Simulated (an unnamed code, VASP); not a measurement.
**One calculation of MoS2, two programs**

```
CELL_PARAMETERS angstrom
3.14000 0.00000 0.00000
-1.57000 2.71932 0.00000
0.00000 0.00000 12.53000
ATOMIC_POSITIONS crystal
Mo 0.33333 0.66667 0.25000
Mo 0.66667 0.33333 0.75000
S 0.33333 0.66667 0.62446
S 0.66667 0.33333 0.12446
S 0.33333 0.66667 0.87554
S 0.66667 0.33333 0.37554
```

Alike in both runs: task electric field gradients; functional LDA; k mesh 16 × 16 × 4; occupations fermi-dirac, width 0.02 eV; collinear spin.

|  | VASP | unnamed code |
| --- | --- | --- |
| version | VASP 6.6.1 | unnamed code |
| potentials or method | VASP PAW LDA potentials, release 64 (Mo_sv, S) | plane-wave PAW, scalar-relativistic |
| plane-wave cutoff (eV) | 400 | 420 |
| valence electrons in the cell | 52 | 52 |

```tsv
	VASP	unnamed code	unnamed code less VASP
gap on the k mesh at the Fermi level (eV)	0.92	0.91	-0.010
pressure (GPa)	-4.0	-4.0	+0.07
traceless stress, the component that is largest in VASP (GPa)	-1.40	-1.37	+0.028
rms of the force components (eV/Å)	0.197	0.205	+0.0083
net moment per atom (μB)	0.00	0.00	0.000
size of Vzz on the site where it differs most (V/Å²)	77.6	72.4	-5.22
```

LDA's correlation is that of Perdew and Zunger in VASP and of Perdew and Wang (1992) in the unnamed code. Atom by atom the forces differ by 0.008 eV/Å (rms over components). The unnamed code's warnings: seeded moment not kept.

Cost of the runs:

- unnamed code: 16 s of wall time on 1 thread of an AMD EPYC 9R45 (Zen 5), started by `dft run input.yaml --threads 1 --pin off --max-ram 3072MiB --backend cpu --events-out ev --progress --plain --runs-dir out`.

Each time is that of a single run on a host shared with other jobs, which can slow it. A time includes anything else that the run computed. The unnamed code was a development build.
